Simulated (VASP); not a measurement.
# ZnSe in VASP: a series of runs

The runs below take ZnSe through single point, with PBE+D3(BJ).

All numbers are computed with VASP 6.6.1; they aren't measurements. Logs are shortened: lines on timing, memory, paths and dates and some standing lists are left out, and cuts for length are marked.

## (1) The cell of the first run

The cell holds a slab with vacuum, 4 atoms: a = 4.065 Å, b = 4.065 Å, c = 18.012 Å, α = 90.00°, β = 90.00°, γ = 120.00°.

## (2) Single point, PBE+D3(BJ) (layers slid over each other)

The input, INCAR:

```
SYSTEM = ZnSe
ALGO = Normal
DIPOL = 0.5 0.5 0.376
EDIFF = 1E-6
ENCUT = 400
GGA = PE
GGA_COMPAT = .False.
IDIPOL = 3
ISIF = 2
ISMEAR = 0
IVDW = 12
LASPH = .True.
LCHARG = .True.
LDIPOL = .True.
LELF = .True.
LREAL = .False.
LVACPOTAV = .True.
LVHAR = .True.
LWAVE = .False.
NBANDS = 26
NELM = 120
NELMDL = -8
PREC = Accurate
SIGMA = 0.05
```

The input, KPOINTS:

```
k-points
0
Gamma
  9 9 1
  0 0 0
```

The input, POSCAR:

```
ZnSe
1.0
    4.0653986878      0.0000000000      0.0000000000
   -2.0326993439      3.5207385402      0.0000000000
    0.0000000000      0.0000000000     18.0124955891
Zn Se
2 2
Direct
    0.3333333333      0.6666666667      0.2640526834
    0.6666666667      0.5555555556      0.5031227097
    0.6666666667      0.3333333333      0.2498265705
    0.3333333333      0.8888888889      0.4888965969
```

Potentials or basis: VASP PAW PBE potentials, release 64 (Zn, Se).

Started as:

```sh
$ cat potpaw_PBE.64/Zn/POTCAR potpaw_PBE.64/Se/POTCAR > POTCAR
$ mpirun -np 1 vasp_std > vasp.out
```

OUTCAR:

```text
SYSTEM = ZnSe
   EDIFF = 1E-6
   ENCUT = 400
   GGA = PE
   ISIF = 2
   ISMEAR = 0
   IVDW = 12
   LASPH = .True.
   LREAL = .False.
   NELM = 120
   NELMDL = -8
   PREC = Accurate
 IVDW          = 12

 ion  position               nearest neighbor table
   1  0.333  0.667  0.264-   3 2.36   3 2.36   3 2.36
   2  0.667  0.556  0.503-   4 2.36   4 2.36   4 2.36
   3  0.667  0.333  0.250-   1 2.36   1 2.36   1 2.36
   4  0.333  0.889  0.489-   2 2.36   2 2.36   2 2.36

  LATTYP: Found a hexagonal cell.
 ALAT       =     4.0653986878
 C/A-ratio  =     4.4306836727

  Lattice vectors:

 A1 = (   4.0653986878,   0.0000000000,   0.0000000000)
 A2 = (  -2.0326993439,   3.5207385402,   0.0000000000)
 A3 = (   0.0000000000,   0.0000000000,  18.0124955891)

Analysis of symmetry for initial positions (statically):
=====================================================================
 Subroutine PRICEL returns:
 Original cell was already a primitive cell.

 Routine SETGRP: Setting up the symmetry group for a
 hexagonal supercell.

 Subroutine GETGRP returns: Found  1 space group operations
 (whereof  1 operations were pure point group operations)
 out of a pool of 24 trial point group operations.

The static configuration has the point symmetry C_1 .

Analysis of symmetry for dynamics (positions and initial velocities):
=====================================================================
 Subroutine PRICEL returns:
 Original cell was already a primitive cell.

 Routine SETGRP: Setting up the symmetry group for a
 hexagonal supercell.

 Subroutine GETGRP returns: Found  1 space group operations
 (whereof  1 operations were pure point group operations)
 out of a pool of 24 trial point group operations.

The dynamic configuration has the point symmetry C_1 .

 Subroutine INISYM returns: Found  1 space group operations
 (whereof  1 operations are pure point group operations),
 and found     1 'primitive' translations

----------------------------------------------------------------------------------------

                                     Primitive cell

  volume of cell :     257.8166

  direct lattice vectors                    reciprocal lattice vectors
     4.065398688  0.000000000  0.000000000     0.245978335  0.142015658  0.000000000
    -2.032699344  3.520738540  0.000000000     0.000000000  0.284031316  0.000000000
     0.000000000  0.000000000 18.012495589     0.000000000  0.000000000  0.055517016

  length of vectors
     4.065398688  4.065398688 18.012495589     0.284031316  0.284031316  0.055517016

  position of ions in fractional coordinates (direct lattice)
     0.333333333  0.666666667  0.264052683
     0.666666667  0.555555556  0.503122710
     0.666666667  0.333333333  0.249826570
     0.333333333  0.888888889  0.488896597

  ion indices of the primitive-cell ions
   primitive index   ion index
                 1           1
                 2           2
                 3           3
                 4           4

----------------------------------------------------------------------------------------

 KPOINTS: k-points

Automatic generation of k-mesh.
 Grid dimensions read from file:
 generate k-points for:    9    9    1

 Generating k-lattice:

  Cartesian coordinates                     Fractional coordinates (reciprocal lattice)
     0.027330926  0.015779518  0.000000000     0.111111111  0.000000000  0.000000000
     0.000000000  0.031559035  0.000000000     0.000000000  0.111111111  0.000000000
     0.000000000  0.000000000  0.055517016     0.000000000  0.000000000  1.000000000

  Length of vectors
     0.031559035  0.031559035  0.055517016

  Shift w.r.t. Gamma in fractional coordinates (k-lattice)
     0.000000000  0.000000000  0.000000000

 Subroutine IBZKPT returns following result:
 ===========================================

 Found     41 irreducible k-points:

 Following reciprocal coordinates:
            Coordinates               Weight
  0.000000  0.000000  0.000000      1.000000
  0.111111 -0.000000  0.000000      2.000000
  0.000000  0.111111  0.000000      2.000000
 -0.111111  0.111111  0.000000      2.000000
  0.222222 -0.000000  0.000000      2.000000
  0.000000  0.222222  0.000000      2.000000
[... 16 lines left out ...]
  0.333333  0.111111  0.000000      2.000000
 -0.111111  0.444444  0.000000      2.000000
 [... further k-points ...]
   k-points           NKPTS =     41   k-points in BZ     NKDIM =     41   number of bands    NBANDS=     26
   number of dos      NEDOS =    301   number of ions     NIONS =      4
   total plane-waves  NPLWV =  94080
   dimension x,y,z NGX =    28 NGY =   28 NGZ =  120
   dimension x,y,z NGXF=    56 NGYF=   56 NGZF=  240
   ions per type =               2   2
   NGX,Y,Z   is equivalent  to a cutoff of  11.45, 11.45, 11.08 a.u.
   NGXF,Y,Z  is equivalent  to a cutoff of  22.90, 22.90, 22.15 a.u.
 SYSTEM =  ZnSe
   PREC   = accura    normal or accurate (medium, high low for compatibility)
   ISTART =      0    job   : 0-new  1-cont  2-samecut
   ICHARG =      2    charge: 1-file 2-atom 10-const
   ISPIN  =      1    spin polarized calculation?
   LNONCOLLINEAR =      F non collinear calculations
   LSORBIT =      F    spin-orbit coupling
   LASPH  =      T    aspherical Exc in radial PAW
   ENCUT  =  400.0 eV  29.40 Ry    5.42 a.u.   6.63  6.63 29.37*2*pi/ulx,y,z
   NELM   =    120;   NELMIN=  2; NELMDL= -8     # of ELM steps
   EDIFF  = 0.1E-05   stopping-criterion for ELM
   LREAL  =      F    real-space projection
   EDIFFG = 0.1E-04   stopping-criterion for IOM
   NSW    =      0    number of steps for IOM
   IBRION =     -1    ionic relax: 0-MD 1-quasi-New 2-CG
   NFREE  =      0    steps in history (QN), initial steepest desc. (CG)
   ISIF   =      2    stress and relaxation
   ISYM   =      2    0-nonsym 1-usesym 2-fastsym
   POTIM  = 0.5000    time-step for ionic-motion
   TEBEG  =    0.0;   TEEND  =   0.0 temperature during run
   PSTRESS=    0.0 pullay stress
   NELECT =      36.0000    total number of electrons
   NUPDOWN=      -1.0000    fix difference up-down
   EMIN   =  10.00;   EMAX   =-10.00  energy-range for DOS
   EFERMI =   0.00;   METHOD = LEGACY
   ISMEAR =     0;   SIGMA  =   0.05  broadening in eV -4-tet -1-fermi 0-gaus
   EFERMI_NEDOS =   21; number of points for ismear=-14 and -15
   IALGO  =     38    algorithm
   IMIX   =      4    mixing-type and parameters
     AMIX     =   0.40;   BMIX     =  1.00
     AMIX_MAG =   1.60;   BMIX_MAG =  1.00
  volume/ion in A,a.u.               =      64.45       434.96
  Fermi-wavevector in a.u.,A,eV,Ry     =   0.849321  1.604985  9.814519  0.721347
  Thomas-Fermi vector in A             =   1.965124
   LORBIT       =      0    0 simple, 1 ext, 2 COOP (PROOUT), +10 PAW based schemes
   GGA     = PE    functional components
   LHFCALC =     F    Hartree Fock is set to
   AEXX    =    0.0000 exact exchange contribution
   IVDW    =    12    specifies the selected vdW correction
   LEPSILON=     F    determine dielectric tensor
   LRPA    =     F    only Hartree local field effects (RPA)
 non-spin polarized calculation
 Gauss-broadening in eV      SIGMA  =   0.05
  energy-cutoff  :      400.00
  volume of cell :      257.82
 maximum number of plane-waves:      4763
   NGX = 13   NGY = 13   NGZ = 59

 number of electron      36.0000001 magnetization

 dipolmoment           0.000000      0.000000     -0.091486 electrons x Angstroem

 Free energy of the ion-electron system (eV)
  ---------------------------------------------------
  ext. energy  EPLUGINS =         0.00000000
  ---------------------------------------------------
  free energy    TOTEN  =       -11.10492402 eV

  energy without entropy =      -11.10492402  energy(sigma->0) =      -11.10492402

 E-fermi :  -2.8884     XC(G=0):  -4.1506

 val. band max:       -3.1288323959   @ k =   0.0000   0.0000   0.0000
 cond. band min:      -1.8475231761   @ k =   0.0000   0.0000   0.0000
 fundamental gap:      1.2813092199
 Fermi energy:        -2.8884192749

 k-point     1 :       0.0000    0.0000    0.0000
  band No.  band energies     occupation
      1     -15.9733      2.00000
      2     -15.3568      2.00000
      3     -10.0686      2.00000
      4     -10.0679      2.00000
      5      -9.6285      2.00000
      6      -9.6280      2.00000
[... 18 lines left out ...]
     25       2.9125      0.00000
     26       3.2555      0.00000

 k-point     2 :       0.1111   -0.0000    0.0000
  band No.  band energies     occupation
      1     -15.9116      2.00000
      2     -15.2952      2.00000
      3     -10.0661      2.00000
      4     -10.0421      2.00000
      5      -9.6427      2.00000
      6      -9.6292      2.00000
[... 18 lines left out ...]
     25       3.1737      0.00000
     26       3.3227      0.00000

 k-point     3 :       0.0000    0.1111    0.0000
  band No.  band energies     occupation
      1     -15.9116      2.00000
      2     -15.2952      2.00000
      3     -10.0660      2.00000
      4     -10.0421      2.00000
      5      -9.6429      2.00000
      6      -9.6290      2.00000
[... 18 lines left out ...]
     25       3.1432      0.00000
     26       3.3497      0.00000

 k-point     4 :      -0.1111    0.1111    0.0000
  band No.  band energies     occupation
      1     -15.9116      2.00000
      2     -15.2951      2.00000
      3     -10.0666      2.00000
      4     -10.0416      2.00000
      5      -9.6425      2.00000
      6      -9.6295      2.00000
[... 18 lines left out ...]
     25       3.1402      0.00000
     26       3.3447      0.00000

 k-point     5 :       0.2222   -0.0000    0.0000
  band No.  band energies     occupation
      1     -15.7477      2.00000
      2     -15.1314      2.00000
      3     -10.0461      2.00000
      4      -9.9725      2.00000
      5      -9.6742      2.00000
      6      -9.6316      2.00000
[... 18 lines left out ...]
     25       3.2646      0.00000
     26       3.8354      0.00000

 k-point     6 :       0.0000    0.2222    0.0000
  band No.  band energies     occupation
      1     -15.7477      2.00000
      2     -15.1314      2.00000
      3     -10.0460      2.00000
      4      -9.9726      2.00000
      5      -9.6744      2.00000
      6      -9.6313      2.00000
[... 427 lines left out ...]
 k-point    21 :       0.1111    0.2222    0.0000
  band No.  band energies     occupation
      1     -15.6141      2.00000
      2     -14.9980      2.00000
      3     -10.0187      2.00000
      4      -9.9078      2.00000
      5      -9.6937      2.00000
      6      -9.6345      2.00000
[... 18 lines left out ...]
     25       3.3926      0.00000
     26       4.0035      0.00000

 k-point    22 :       0.3333   -0.1111    0.0000
  band No.  band energies     occupation
      1     -15.6141      2.00000
      2     -14.9978      2.00000
      3     -10.0192      2.00000
      4      -9.9073      2.00000
      5      -9.6933      2.00000
      6      -9.6352      2.00000
[... 18 lines left out ...]
     25       3.4043      0.00000
     26       3.9642      0.00000

 k-point    23 :       0.3333    0.1111    0.0000
  band No.  band energies     occupation
      1     -15.4386      2.00000
      2     -14.8225      2.00000
      3      -9.9428      2.00000
      4      -9.8295      2.00000
      5      -9.7131      2.00000
      6      -9.6370      2.00000
[... 18 lines left out ...]
     25       4.3374      0.00000
     26       4.7784      0.00000

 k-point    24 :      -0.1111    0.4444    0.0000
  band No.  band energies     occupation
      1     -15.4384      2.00000
      2     -14.8225      2.00000
      3      -9.9430      2.00000
      4      -9.8292      2.00000
      5      -9.7130      2.00000
      6      -9.6371      2.00000
[... 18 lines left out ...]
     25       4.3765      0.00000
     26       4.6680      0.00000

 [... further k-points ...]

------------------------ aborting loop because EDIFF is reached ----------------------------------------

 Edisp (eV)   -0.70892

 E8    (eV) :    -0.3034

  FORCE on cell =-STRESS in cart. coord.  units (eV):
  Direction    XX          YY          ZZ          XY          YZ          ZX
  --------------------------------------------------------------------------------------
  -------------------------------------------------------------------------------------
  Total      -0.04957     0.01415    -0.68879     0.04048    -0.12931     0.04090
  in kB      -0.30806     0.08796    -4.28039     0.25155    -0.80361     0.25414
  external pressure =       -1.50 kB  Pullay stress =        0.00 kB

 VOLUME and BASIS-vectors are now :
 -----------------------------------------------------------------------------
  energy-cutoff  :      400.00
  volume of cell :      257.82
      direct lattice vectors                 reciprocal lattice vectors
     4.065398688  0.000000000  0.000000000     0.245978335  0.142015658  0.000000000
    -2.032699344  3.520738540  0.000000000     0.000000000  0.284031316  0.000000000
     0.000000000  0.000000000 18.012495589     0.000000000  0.000000000  0.055517016

 POSITION                                       TOTAL-FORCE (eV/Angst)
 -----------------------------------------------------------------------------------
     -0.00000      2.34716      4.75625        -0.009037      0.007613      0.101633
      1.58099      1.95597      9.06250         0.005718     -0.001102     -0.060664
      2.03270      1.17358      4.50000         0.000659      0.023264      0.029832
     -0.45171      3.12955      8.80625         0.002660     -0.029776     -0.070801
 -----------------------------------------------------------------------------------
    total drift:                               -0.002295     -0.000981     -0.001832

  FREE ENERGIE OF THE ION-ELECTRON SYSTEM (eV)
  ---------------------------------------------------
  free  energy   TOTEN  =       -11.8138484860 eV

  energy  without entropy=      -11.8138484860  energy(sigma->0) =      -11.81384849

 vacuum level on the upper side and lower side of the slab         1.885         3.041
```

It took 12 min on 1 thread of Intel Xeon 8259CL, shared host; peak memory 0.4 GiB.

What came out:

```
Free energy                : -11.8138 eV
Largest force              : 0.102 eV/Å
Band gap on the k mesh     : 1.28 eV
Dispersion energy per atom : -0.177 eV
```

Forces in eV/Å, atoms in the order of the input:
```
Zn  -0.009  0.008  0.102
Zn   0.006 -0.001 -0.061
Se   0.001  0.023  0.030
Se   0.003 -0.030 -0.071
```

Caveat: the cell differs from its parent crystal (layers slid over each other).

(Part 1 of 2 ends here.)
